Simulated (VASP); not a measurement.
# Hf in VASP: single point with PBE

Aim: the single point of Hf with PBE.

All numbers are computed with VASP 6.6.1; they aren't measurements. Logs are shortened: lines on timing, memory, paths and dates and some standing lists are left out, and cuts for length are marked.

## (1) The cell of the first run

The cell holds a slab with vacuum, 7 atoms: a = 3.610 Å, b = 3.610 Å, c = 25.830 Å, α = 90.00°, β = 90.00°, γ = 90.00°.

## (2) Single point, PBE

Contents of INCAR:

```
ALGO     = Normal         # electronic algorithm
DIPOL    = 0.5 0.5 0.500
EDIFF    = 1E-6           # SCF threshold, eV
ENCUT    = 520            # plane-wave cutoff, eV
GGA      = PE             # functional
IDIPOL   = 3            
ISIF     = 2              # what is computed and relaxed
ISMEAR   = -1             # smearing method
LASPH    = True           # aspherical terms in the spheres
LCHARG   = True           # write CHGCAR
LDIPOL   = True         
LELF     = True           # ELF
LREAL    = False          # projectors in reciprocal space
LVACPOTAV= True         
LVHAR    = True         
LWAVE    = False          # write WAVECAR
NBANDS   = 44             # bands
NELM     = 80             # most SCF steps
PREC     = Accurate       # precision mode
SIGMA    = 0.05           # smearing width, eV
```

Contents of KPOINTS:

```
k-points
0
Gamma
  7 7 1
```

Contents of POSCAR:

```
Hf
1.0
    3.6100000000      0.0000000000      0.0000000000
    0.0000000000      3.6100000000      0.0000000000
    0.0000000000      0.0000000000     25.8300000000
Hf
7
Direct
    0.5000000000      0.5000000000      0.2903600465
    0.0000000000      0.0000000000      0.3602400310
    0.5000000000      0.5000000000      0.4301200155
    0.0000000000      0.0000000000      0.5000000000
    0.5000000000      0.5000000000      0.5698799845
    0.0000000000      0.0000000000      0.6397599690
    0.5000000000      0.5000000000      0.7096399535
```

Potentials or basis: VASP PAW PBE potentials, release 64 (Hf_pv).

On the command line:

```sh
cat potpaw_PBE.64/Hf_pv/POTCAR > POTCAR
mpirun -np 1 vasp_std > vasp.out
```

OUTCAR:

```text
EDIFF = 1E-6
   ENCUT = 520
   GGA = PE
   ISIF = 2
   ISMEAR = -1
   LASPH = True
   LREAL = False
   NELM = 80
   PREC = Accurate

 ion  position               nearest neighbor table
   1  0.500  0.500  0.290-   2 3.13   2 3.13   2 3.13   2 3.13   3 3.61
   2  0.000  0.000  0.360-   3 3.13   3 3.13   3 3.13   3 3.13   1 3.13   1 3.13   1 3.13   1 3.13
                             4 3.61
   3  0.500  0.500  0.430-   2 3.13   4 3.13   2 3.13   4 3.13   2 3.13   4 3.13   2 3.13   4 3.13
                             5 3.61   1 3.61
   4  0.000  0.000  0.500-   3 3.13   5 3.13   3 3.13   5 3.13   3 3.13   5 3.13   3 3.13   5 3.13
                             2 3.61   6 3.61
   5  0.500  0.500  0.570-   4 3.13   6 3.13   4 3.13   6 3.13   4 3.13   6 3.13   4 3.13   6 3.13
                             3 3.61   7 3.61
   6  0.000  0.000  0.640-   5 3.13   5 3.13   5 3.13   5 3.13   7 3.13   7 3.13   7 3.13   7 3.13
                             4 3.61
   7  0.500  0.500  0.710-   6 3.13   6 3.13   6 3.13   6 3.13   5 3.61

  LATTYP: Found a simple tetragonal cell.
 ALAT       =     3.6100000000
 C/A-ratio  =     7.1551246537

  Lattice vectors:

 A1 = (   3.6100000000,   0.0000000000,   0.0000000000)
 A2 = (   0.0000000000,   3.6100000000,   0.0000000000)
 A3 = (   0.0000000000,   0.0000000000,  25.8300000000)

Analysis of symmetry for initial positions (statically):
=====================================================================
 Subroutine PRICEL returns:
 Original cell was already a primitive cell.

 Routine SETGRP: Setting up the symmetry group for a
 simple tetragonal supercell.

 Subroutine GETGRP returns: Found 16 space group operations
 (whereof 16 operations were pure point group operations)
 out of a pool of 16 trial point group operations.

The static configuration has the point symmetry D_4h.

Analysis of symmetry for dynamics (positions and initial velocities):
=====================================================================
 Subroutine PRICEL returns:
 Original cell was already a primitive cell.

 Routine SETGRP: Setting up the symmetry group for a
 simple tetragonal supercell.

 Subroutine GETGRP returns: Found 16 space group operations
 (whereof 16 operations were pure point group operations)
 out of a pool of 16 trial point group operations.

The dynamic configuration has the point symmetry D_4h.

 Subroutine INISYM returns: Found 16 space group operations
 (whereof 16 operations are pure point group operations),
 and found     1 'primitive' translations

[... 97 lines left out ...]
   POTIM  = 0.5000    time-step for ionic-motion
   TEBEG  =    0.0;   TEEND  =   0.0 temperature during run
   PSTRESS=    0.0 pullay stress
   NELECT =      70.0000    total number of electrons
   NUPDOWN=      -1.0000    fix difference up-down
   EMIN   =  10.00;   EMAX   =-10.00  energy-range for DOS
   EFERMI =   0.00;   METHOD = LEGACY
   ISMEAR =    -1;   SIGMA  =   0.05  broadening in eV -4-tet -1-fermi 0-gaus
   EFERMI_NEDOS =   21; number of points for ismear=-14 and -15
   IALGO  =     38    algorithm
   IMIX   =      4    mixing-type and parameters
     AMIX     =   0.40;   BMIX     =  1.00
     AMIX_MAG =   1.60;   BMIX_MAG =  1.00
  volume/ion in A,a.u.               =      48.09       324.52
  Fermi-wavevector in a.u.,A,eV,Ry     =   0.969902  1.832849 12.799138  0.940710
  Thomas-Fermi vector in A             =   2.099993
   LORBIT       =      0    0 simple, 1 ext, 2 COOP (PROOUT), +10 PAW based schemes
   GGA     = PE    functional components
   LHFCALC =     F    Hartree Fock is set to
   AEXX    =    0.0000 exact exchange contribution
   IVDW    =     0    specifies the selected vdW correction
   LEPSILON=     F    determine dielectric tensor
   LRPA    =     F    only Hartree local field effects (RPA)
 non-spin polarized calculation
  energy-cutoff  :      520.00
  volume of cell :      336.62
 maximum number of plane-waves:      9100
 NGX is ok and might be reduce to    28

 dipolmoment           0.000000      0.000000      0.000000 electrons x Angstroem

 number of electron      70.0000010 magnetization

 dipolmoment           0.000000      0.000000     -0.000000 electrons x Angstroem

 Free energy of the ion-electron system (eV)
  ---------------------------------------------------
  ext. energy  EPLUGINS =         0.00000000
  ---------------------------------------------------
  free energy    TOTEN  =       -65.42236200 eV

  energy without entropy =      -65.29785456  energy(sigma->0) =      -65.36010828

 E-fermi :   0.5268     XC(G=0):  -6.2981

 val. band max:        0.5245539294   @ k =   0.4286   0.1429   0.0000
 cond. band min:       0.5314999480   @ k =   0.2857   0.1429   0.0000
 fundamental gap:      0.0069460186
 Fermi energy:         0.5268432711

 k-point     1 :       0.0000    0.0000    0.0000
  band No.  band energies     occupation
      1     -30.8841      2.00000
      2     -30.8841      2.00000
      3     -30.6577      2.00000
      4     -30.6577      2.00000
      5     -30.6577      2.00000
      6     -30.6577      2.00000
[... 459 lines left out ...]
     43       2.2343      0.00000
     44       2.2456      0.00000

------------------------ aborting loop because EDIFF is reached ----------------------------------------

  FORCE on cell =-STRESS in cart. coord.  units (eV):
  Direction    XX          YY          ZZ          XY          YZ          ZX
  --------------------------------------------------------------------------------------
  -------------------------------------------------------------------------------------
  Total      -10.7219583    -10.7219583     -6.5753769      0.0000000      0.0000000      0.0000000
  in kB      -51.0323876    -51.0323876    -31.2962588      0.0000000      0.0000000      0.0000000
  external PRESSURE =     -44.4536780 kB  Pullay stress =       0.0000000 kB

 VOLUME and BASIS-vectors are now :
 -----------------------------------------------------------------------------
  energy-cutoff  :      520.00
  volume of cell :      336.62
      direct lattice vectors                 reciprocal lattice vectors
     3.610000000  0.000000000  0.000000000     0.277008310  0.000000000  0.000000000
     0.000000000  3.610000000  0.000000000     0.000000000  0.277008310  0.000000000
     0.000000000  0.000000000 25.830000000     0.000000000  0.000000000  0.038714673

 POSITION                                       TOTAL-FORCE (eV/Angst)
 -----------------------------------------------------------------------------------
      1.80500      1.80500      7.50000        -0.000000      0.000000      0.931335
      0.00000      0.00000      9.30500         0.000000     -0.000000     -0.505921
      1.80500      1.80500     11.11000        -0.000000      0.000000      0.037886
      0.00000      0.00000     12.91500        -0.000000     -0.000000      0.000000
      1.80500      1.80500     14.72000         0.000000     -0.000000     -0.037886
      0.00000      0.00000     16.52500        -0.000000     -0.000000      0.505921
      1.80500      1.80500     18.33000        -0.000000     -0.000000     -0.931335
 -----------------------------------------------------------------------------------
    total drift:                                0.000000      0.000000      0.000000

  FREE ENERGIE OF THE ION-ELECTRON SYSTEM (eV)
  ---------------------------------------------------
  free  energy   TOTEN  =       -65.4223620017 eV

  energy  without entropy=      -65.2978545630  energy(sigma->0) =      -65.36010828

 vacuum level on the upper side and lower side of the slab         3.820         3.820
```

OSZICAR:

```text
N       E                     dE             d eps       ncg     rms          rms(c)
DAV:   1     0.281049501210E+03    0.28105E+03   -0.38641E+04  1152   0.137E+03
DAV:   2    -0.489518585353E+02   -0.33000E+03   -0.32152E+03  1044   0.318E+02
DAV:   3    -0.715627173592E+02   -0.22611E+02   -0.21740E+02  1208   0.538E+01
[... 44 lines left out ...]
DAV:  48    -0.654223602212E+02   -0.24817E-05   -0.58691E-06   904   0.996E-03    0.489E-02
DAV:  49    -0.654223581632E+02    0.20580E-05   -0.14811E-05   980   0.104E-02    0.361E-02
DAV:  50    -0.654223605370E+02   -0.23738E-05   -0.24297E-06   824   0.501E-03    0.215E-02
DAV:  51    -0.654223615598E+02   -0.10228E-05   -0.95856E-07   580   0.479E-03    0.109E-02
DAV:  52    -0.654223620017E+02   -0.44189E-06   -0.48354E-07   560   0.301E-03
   1 F= -.65422362E+02 E0= -.65360108E+02  d E =-.124507E+00
```

stdout:

```text
POSCAR found type information on POSCAR Hf
 POSCAR found :  1 types and       7 ions
 scaLAPACK will be used
 LDA part: xc-table for (Slater+PW92), standard interpolation
 POSCAR, INCAR and KPOINTS ok, starting setup
 FFT: planning ... GRIDC
 FFT: planning ... GRID_SOFT
 FFT: planning ... GRID
 WAVECAR not read
 entering main loop
 -----------------------------------------------------------------------------
|                                                                             |
|           W    W    AA    RRRRR   N    N  II  N    N   GGGG   !!!           |
|           W    W   A  A   R    R  NN   N  II  NN   N  G    G  !!!           |
|           W    W  A    A  R    R  N N  N  II  N N  N  G       !!!           |
|           W WW W  AAAAAA  RRRRR   N  N N  II  N  N N  G  GGG   !            |
|           WW  WW  A    A  R   R   N   NN  II  N   NN  G    G                |
|           W    W  A    A  R    R  N    N  II  N    N   GGGG   !!!           |
|                                                                             |
|     Did not find any points to average over, which means that no vacuum     |
|     field-free region was found. Please increase the size of  your cell     |
|     in the dimension of the dipole correction to obtain accurate            |
|     workfunction values.                                                    |
|                                                                             |
 -----------------------------------------------------------------------------
```

Run time: 6.5 min. Hardware: 1 thread of Intel Xeon Platinum 8488C (Sapphire Rapids), shared host; peak memory 0.43 GiB.

What came out:

- Free energy: -65.4224 eV
- Largest force: 0.931 eV/Å
- Band gap on the k mesh: zero (bands 35 and 36 overlap by 1.52 eV)

Forces in eV/Å, atoms in the order of the input:
```
Hf   0.000  0.000  0.931
Hf   0.000  0.000 -0.506
Hf   0.000  0.000  0.038
Hf   0.000  0.000  0.000
Hf   0.000  0.000 -0.038
Hf   0.000  0.000  0.506
Hf   0.000  0.000 -0.931
```

Levels at points of the mesh, in eV from the Fermi level:
| k point | band 30 | band 31 | band 32 | band 33 | band 34 | band 35 | band 36 | band 37 | band 38 | band 39 |
| --- | --- | --- | --- | --- | --- | --- | --- | --- | --- | --- |
| (0.00, 0.00, 0.00) | -1.78 | -1.09 | -0.11 | 0.19 | 0.20 | 1.14 | 1.33 | 1.33 | 1.37 | 1.37 |

Caveat: spin-orbit coupling is left out, which moves the levels of the heavy elements.
